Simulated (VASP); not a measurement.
# W (Im-3m) in VASP: a series of runs

Runs on W. Level: PBEsol. Tasks: relaxation of cell and atoms, single point.

All numbers are computed with VASP 6.6.1; they aren't measurements. Logs are shortened: lines on timing, memory, paths and dates and some standing lists are left out, and cuts for length are marked.

**1. The cell of the first run**

Symmetry: Im-3m, No. 229, cubic system. The conventional cell has a = 3.153 Å, b = 3.153 Å, c = 3.153 Å, α = 90.00°, β = 90.00°, γ = 90.00°. Within 3.6 Å of W (site symmetry m-3m) lie 14 W at 2.73 to 3.15 Å.

**2. Relaxation of cell and atoms, PBEsol**

The input, INCAR:

```
  ALGO = Normal
  EDIFF = 1E-7
  EDIFFG = -0.001
  ENCUT = 500
  GGA = PS
  GGA_COMPAT = False
  IBRION = 2
  ISIF = 3
  ISMEAR = -1
  LASPH = True
  LCHARG = False
  LREAL = False
  LWAVE = False
  NELM = 120
  NELMIN = 4
  NSW = 80
  PREC = Accurate
  SIGMA = 0.15
```

The input, KPOINTS:

```
k-points
0
Gamma
  16 16 16
```

The input, POSCAR:

```
W
1.0
   -1.5766580808      1.5766580808      1.5766580808
    1.5766580808     -1.5766580808      1.5766580808
    1.5766580808      1.5766580808     -1.5766580808
W
1
Direct
    0.0000000000      0.0000000000      0.0000000000
```

Potentials or basis: VASP PAW PBE potentials, release 64 (W_sv).

Started as:

```
$ cat potpaw_PBE.64/W_sv/POTCAR > POTCAR
$ mpirun -np 1 vasp_std > vasp.out
```

OUTCAR:

```text
EDIFF = 1E-7
   EDIFFG = -0.001
   ENCUT = 500
   GGA = PS
   IBRION = 2
   ISIF = 3
   ISMEAR = -1
   LASPH = True
   LREAL = False
   NELM = 120
   NELMIN = 4
   NSW = 80
   PREC = Accurate

 ion  position               nearest neighbor table
   1  0.000  0.000  0.000-

  LATTYP: Found a body centered cubic cell.
 ALAT       =     3.1533161616

  Lattice vectors:

 A1 = (  -1.5766580808,   1.5766580808,   1.5766580808)
 A2 = (   1.5766580808,  -1.5766580808,   1.5766580808)
 A3 = (   1.5766580808,   1.5766580808,  -1.5766580808)

Analysis of symmetry for initial positions (statically):
=====================================================================
 Subroutine PRICEL returns:
 Original cell was already a primitive cell.

 Routine SETGRP: Setting up the symmetry group for a
 body centered cubic supercell.

 Subroutine GETGRP returns: Found 48 space group operations
 (whereof 48 operations were pure point group operations)
 out of a pool of 48 trial point group operations.

The static configuration has the point symmetry O_h .

Analysis of symmetry for dynamics (positions and initial velocities):
=====================================================================
 Subroutine PRICEL returns:
 Original cell was already a primitive cell.

 Routine SETGRP: Setting up the symmetry group for a
 body centered cubic supercell.

 Subroutine GETGRP returns: Found 48 space group operations
 (whereof 48 operations were pure point group operations)
 out of a pool of 48 trial point group operations.

The dynamic configuration has the point symmetry O_h .

 Subroutine INISYM returns: Found 48 space group operations
 (whereof 48 operations are pure point group operations),
 and found     1 'primitive' translations

----------------------------------------------------------------------------------------

                                     Primitive cell

  volume of cell :      15.6773

  direct lattice vectors                    reciprocal lattice vectors
    -1.576658081  1.576658081  1.576658081     0.000000000  0.317126463  0.317126463
     1.576658081 -1.576658081  1.576658081     0.317126463  0.000000000  0.317126463
     1.576658081  1.576658081 -1.576658081     0.317126463  0.317126463  0.000000000

  length of vectors
     2.730851902  2.730851902  2.730851902     0.448484544  0.448484544  0.448484544

  position of ions in fractional coordinates (direct lattice)
     0.000000000  0.000000000  0.000000000

  ion indices of the primitive-cell ions
   primitive index   ion index
                 1           1

----------------------------------------------------------------------------------------

 KPOINTS: k-points

Automatic generation of k-mesh.
 Grid dimensions read from file:
 generate k-points for:   16   16   16

 Generating k-lattice:

  Cartesian coordinates                     Fractional coordinates (reciprocal lattice)
     0.000000000  0.019820404  0.019820404     0.062500000  0.000000000  0.000000000
     0.019820404  0.000000000  0.019820404     0.000000000  0.062500000  0.000000000
     0.019820404  0.019820404  0.000000000     0.000000000  0.000000000  0.062500000

  Length of vectors
     0.028030284  0.028030284  0.028030284

  Shift w.r.t. Gamma in fractional coordinates (k-lattice)
     0.000000000  0.000000000  0.000000000

 Subroutine IBZKPT returns following result:
 ===========================================

 Found    145 irreducible k-points:

 Following reciprocal coordinates:
            Coordinates               Weight
  0.000000  0.000000  0.000000      1.000000
  0.062500  0.000000  0.000000     12.000000
  0.125000  0.000000  0.000000     12.000000
  0.187500  0.000000  0.000000     12.000000
  0.250000  0.000000  0.000000     12.000000
  0.312500  0.000000  0.000000     12.000000
[... 16 lines left out ...]
  0.187500  0.187500  0.000000     24.000000
  0.250000  0.187500  0.000000     48.000000
 [... further k-points ...]
   k-points           NKPTS =    145   k-points in BZ     NKDIM =    145   number of bands    NBANDS=     11
   number of dos      NEDOS =    301   number of ions     NIONS =      1
   total plane-waves  NPLWV =   8000
   dimension x,y,z NGX =    20 NGY =   20 NGZ =   20
   dimension x,y,z NGXF=    40 NGYF=   40 NGZF=   40
   ions per type =               1
   NGX,Y,Z   is equivalent  to a cutoff of  12.18, 12.18, 12.18 a.u.
   NGXF,Y,Z  is equivalent  to a cutoff of  24.35, 24.35, 24.35 a.u.
 SYSTEM =  unknown system
   PREC   = accura    normal or accurate (medium, high low for compatibility)
   ISTART =      0    job   : 0-new  1-cont  2-samecut
   ICHARG =      2    charge: 1-file 2-atom 10-const
   ISPIN  =      1    spin polarized calculation?
   LNONCOLLINEAR =      F non collinear calculations
   LSORBIT =      F    spin-orbit coupling
   LASPH  =      T    aspherical Exc in radial PAW
   ENCUT  =  500.0 eV  36.75 Ry    6.06 a.u.   4.98  4.98  4.98*2*pi/ulx,y,z
   NELM   =    120;   NELMIN=  4; NELMDL= -5     # of ELM steps
   EDIFF  = 0.1E-06   stopping-criterion for ELM
   LREAL  =      F    real-space projection
   EDIFFG = -.1E-02   stopping-criterion for IOM
   NSW    =     80    number of steps for IOM
   IBRION =      2    ionic relax: 0-MD 1-quasi-New 2-CG
   NFREE  =      1    steps in history (QN), initial steepest desc. (CG)
   ISIF   =      3    stress and relaxation
   ISYM   =      2    0-nonsym 1-usesym 2-fastsym
   POTIM  = 0.5000    time-step for ionic-motion
   TEBEG  =    0.0;   TEEND  =   0.0 temperature during run
   PSTRESS=    0.0 pullay stress
   NELECT =      14.0000    total number of electrons
   NUPDOWN=      -1.0000    fix difference up-down
   EMIN   =  10.00;   EMAX   =-10.00  energy-range for DOS
   EFERMI =   0.00;   METHOD = LEGACY
   ISMEAR =    -1;   SIGMA  =   0.15  broadening in eV -4-tet -1-fermi 0-gaus
   EFERMI_NEDOS =   21; number of points for ismear=-14 and -15
   IALGO  =     38    algorithm
   IMIX   =      4    mixing-type and parameters
     AMIX     =   0.40;   BMIX     =  1.00
     AMIX_MAG =   1.60;   BMIX_MAG =  1.00
  volume/ion in A,a.u.               =      15.68       105.80
  Fermi-wavevector in a.u.,A,eV,Ry     =   1.576498  2.979149 33.815169  2.485345
  Thomas-Fermi vector in A             =   2.677322
   LORBIT       =      0    0 simple, 1 ext, 2 COOP (PROOUT), +10 PAW based schemes
   GGA     = PS    functional components
   LHFCALC =     F    Hartree Fock is set to
   AEXX    =    0.0000 exact exchange contribution
   IVDW    =     0    specifies the selected vdW correction
   LEPSILON=     F    determine dielectric tensor
   LRPA    =     F    only Hartree local field effects (RPA)
 conjugate gradient relaxation of ions
 non-spin polarized calculation
  energy-cutoff  :      500.00
  volume of cell :       15.68
 maximum number of plane-waves:       420
   NGX =  9   NGY =  9   NGZ =  9

--------------------------------------- Ionic step        1  -------------------------------------------

 number of electron      14.0000005 magnetization

 Free energy of the ion-electron system (eV)
  ---------------------------------------------------
  ext. energy  EPLUGINS =         0.00000000
  ---------------------------------------------------
  free energy    TOTEN  =       -13.82509697 eV

  energy without entropy =      -13.79245297  energy(sigma->0) =      -13.80877497

------------------------ aborting loop because EDIFF is reached ----------------------------------------

  FORCE on cell =-STRESS in cart. coord.  units (eV):
  Direction    XX          YY          ZZ          XY          YZ          ZX
  --------------------------------------------------------------------------------------
  -------------------------------------------------------------------------------------
  Total        0.0815618      0.0815618      0.0815618      0.0000000      0.0000000      0.0000000
  in kB        8.3353702      8.3353702      8.3353702      0.0000000      0.0000000      0.0000000
  external PRESSURE =       8.3353702 kB  Pullay stress =       0.0000000 kB

 VOLUME and BASIS-vectors are now :
 -----------------------------------------------------------------------------
  energy-cutoff  :      500.00
  volume of cell :       15.68
      direct lattice vectors                 reciprocal lattice vectors
    -1.576658081  1.576658081  1.576658081     0.000000000  0.317126463  0.317126463
     1.576658081 -1.576658081  1.576658081     0.317126463  0.000000000  0.317126463
     1.576658081  1.576658081 -1.576658081     0.317126463  0.317126463  0.000000000
[... 36 lines left out ...]
 POSITION                                       TOTAL-FORCE (eV/Angst)
 -----------------------------------------------------------------------------------
      0.00000      3.16572      0.00000         0.000000      0.000000     -0.000000
 -----------------------------------------------------------------------------------
    total drift:                                0.000000      0.000000     -0.000000

  FREE ENERGIE OF THE ION-ELECTRON SYSTEM (eV)
  ---------------------------------------------------
  free  energy   TOTEN  =       -13.8238458237 eV

  energy  without entropy=      -13.7908565304  energy(sigma->0) =      -13.80735118

--------------------------------------- Ionic step        3  -------------------------------------------

 number of electron      14.0000004 magnetization

 Free energy of the ion-electron system (eV)
  ---------------------------------------------------
  ext. energy  EPLUGINS =         0.00000000
  ---------------------------------------------------
  free energy    TOTEN  =       -13.82519967 eV

  energy without entropy =      -13.79248216  energy(sigma->0) =      -13.80884092

 E-fermi :  11.3811     XC(G=0): -13.8089

 val. band max:       11.3727481088   @ k =  -0.3125   0.3125   0.2500
 cond. band min:      11.3990593507   @ k =  -0.2500   0.3125   0.1250
 fundamental gap:      0.0263112420
 Fermi energy:        11.3811007345

 k-point     1 :       0.0000    0.0000    0.0000
  band No.  band energies     occupation
      1     -62.7328      2.00000
      2     -26.2781      2.00000
      3     -26.2781      2.00000
      4     -26.2781      2.00000
      5       1.6976      2.00000
      6      10.1509      1.99945
      7      10.1509      1.99945
      8      10.1509      1.99945
      9      13.6561      0.00000
     10      13.6561      0.00000
     11      25.9589      0.00000

 k-point     2 :       0.0625    0.0000    0.0000
  band No.  band energies     occupation
      1     -62.7275      2.00000
      2     -26.3331      2.00000
      3     -26.2952      2.00000
      4     -26.2784      2.00000
      5       1.8893      2.00000
      6      10.0338      1.99975
      7      10.1241      1.99954
      8      10.3360      1.99812
      9      13.4694      0.00000
     10      13.6572      0.00000
     11      26.1234      0.00000
[... 295 lines left out ...]
 k-point    24 :       0.2500    0.1875    0.0000
  band No.  band energies     occupation
      1     -62.6089      2.00000
      2     -27.3258      2.00000
      3     -26.7140      2.00000
      4     -26.3935      2.00000
      5       6.0078      2.00000
      6       8.2269      2.00000
      7       9.0631      2.00000
      8      12.9706      0.00005
      9      14.5287      0.00000
     10      16.7816      0.00000
     11      23.9628      0.00000

 [... further k-points ...]

------------------------ aborting loop because EDIFF is reached ----------------------------------------

  FORCE on cell =-STRESS in cart. coord.  units (eV):
  Direction    XX          YY          ZZ          XY          YZ          ZX
  --------------------------------------------------------------------------------------
  -------------------------------------------------------------------------------------
  Total        0.0007333      0.0007333      0.0007333      0.0000000     -0.0000000      0.0000000
  in kB        0.0747542      0.0747542      0.0747542      0.0000000     -0.0000000      0.0000000
  external PRESSURE =       0.0747542 kB  Pullay stress =       0.0000000 kB

 VOLUME and BASIS-vectors are now :
 -----------------------------------------------------------------------------
  energy-cutoff  :      500.00
  volume of cell :       15.72
      direct lattice vectors                 reciprocal lattice vectors
    -1.577990973  1.577990973  1.577990973     0.000000000  0.316858593  0.316858593
     1.577990973 -1.577990973  1.577990973     0.316858593  0.000000000  0.316858593
     1.577990973  1.577990973 -1.577990973     0.316858593  0.316858593  0.000000000

 POSITION                                       TOTAL-FORCE (eV/Angst)
 -----------------------------------------------------------------------------------
      0.00000     -0.00000      0.00000         0.000000      0.000000      0.000000
 -----------------------------------------------------------------------------------
    total drift:                                0.000000     -0.000000      0.000000

  FREE ENERGIE OF THE ION-ELECTRON SYSTEM (eV)
  ---------------------------------------------------
  free  energy   TOTEN  =       -13.8251996678 eV

  energy  without entropy=      -13.7924821648  energy(sigma->0) =      -13.80884092

 reached required accuracy - stopping structural energy minimisation
```

Wall time 26 s (1 thread of Intel Xeon 8481C, shared host); peak memory 0.15 GiB.

What came out:

```
Free energy                           : -13.8252 eV
Relaxed volume                        : 15.72 Å³/atom
Relaxed cell                          : a = 2.733 Å, b = 2.733 Å, c = 2.733 Å, α = 109.47°, β = 109.47°, γ = 109.47°
Space group after relaxing (to 0.1 Å) : Im-3m (No. 229)
Energy gained by relaxing             : 0.1 meV/atom
Ionic steps                           : 3
Pressure after relaxing               : 0.0 GPa
Band gap on the k mesh                : zero (bands 7 and 8 overlap by 6.49 eV)
```

The path:
```
step  energy change (eV)  largest force (eV/Å)  pressure (GPa)  volume (Å³)
   1              0.0000                0.0000            0.83        15.68
   2              0.0013                0.0000           -2.93        15.86
   3             -0.0001                0.0000            0.01        15.72
```

Final structure:
```
CELL_PARAMETERS angstrom
-1.57799 1.57799 1.57799
1.57799 -1.57799 1.57799
1.57799 1.57799 -1.57799
ATOMIC_POSITIONS crystal
W 0.00000 0.00000 0.00000
```

Levels at points of the mesh, in eV from the Fermi level:
```tsv
k point	band 4	band 5	band 6	band 7	band 8	band 9	band 10	band 11
(0.00, 0.00, 0.00)	-37.66	-9.68	-1.23	-1.23	-1.23	2.27	2.27	14.58
(0.50, 0.00, 0.00)	-37.67	-6.33	-3.60	0.74	2.18	3.17	6.26	11.23
(0.50, 0.50, 0.50)	-38.59	-5.90	-5.90	5.26	5.26	5.26	8.34	8.34
```

Caveat: the PAW data sets were made with another functional, which shifts forces and pressure a little; spin-orbit coupling is left out, which moves the levels of the heavy elements.

(Part 1 of 2 ends here.)

The gap in the log of VASP goes by the Fermi energy; the results here count the filled bands.